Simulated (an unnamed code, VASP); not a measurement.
HfZrS4: VASP beside the unnamed code

```
Zr Hf S
1.0
     5.81283    0.00000    0.00000
     0.00000    3.60694    0.00000
     0.00000    0.00000    6.24740
Zr Hf S
1 1 4
Cartesian
  0.0000 0.0000 0.0000
  0.0000 1.8035 3.1237
  4.3643 1.8035 1.0412
  4.3643 0.0000 4.1649
  1.4486 1.8035 5.2062
  1.4486 0.0000 2.0825
```

Alike in both runs: task relaxation of cell and atoms; functional PBE; k mesh 4 × 6 × 4; occupations gaussian, width 0.1 eV; no spin polarisation.

|  | VASP | unnamed code |
| --- | --- | --- |
| version | VASP 6.6.1 | unnamed code |
| potentials or method | VASP PAW PBE potentials, release 64 (Zr_sv, Hf_pv, S), cutoff 600 eV | scalar-relativistic, plane waves, PAW |
| valence electrons in the cell | 46 | 62 |

|  | VASP | unnamed code | unnamed code less VASP |
| --- | --- | --- | --- |
| gap on the k mesh at the Fermi level, each at its own relaxed structure (eV) | 1.13 | 1.12 | -0.005 |
| relaxed volume (Å³/atom) | 25.82 | 25.37 | -0.453 |
| relaxed cell length with the largest relative difference (Å) | 6.655 | 6.531 | -0.1242 |

VASP's potentials hold 46 valence electrons a cell and the unnamed code's 62, so a difference there can come from the potentials and not from the codes.

Spin-orbit coupling is off throughout. Noted on VASP's run: the volume moved by over 15 %.

Time and hardware:

- unnamed code: 117 s of wall time on 1 thread of an Arm Neoverse V1, started by `dft run input.yaml --threads 1 --pin off --max-ram 2560MiB --backend cpu --events-out ev --progress --plain --runs-dir out`.

Each time is that of a single run on a shared host, so it is rough. The unnamed code's time covers its whole relaxation, of 7 steps. The unnamed code was a development build.
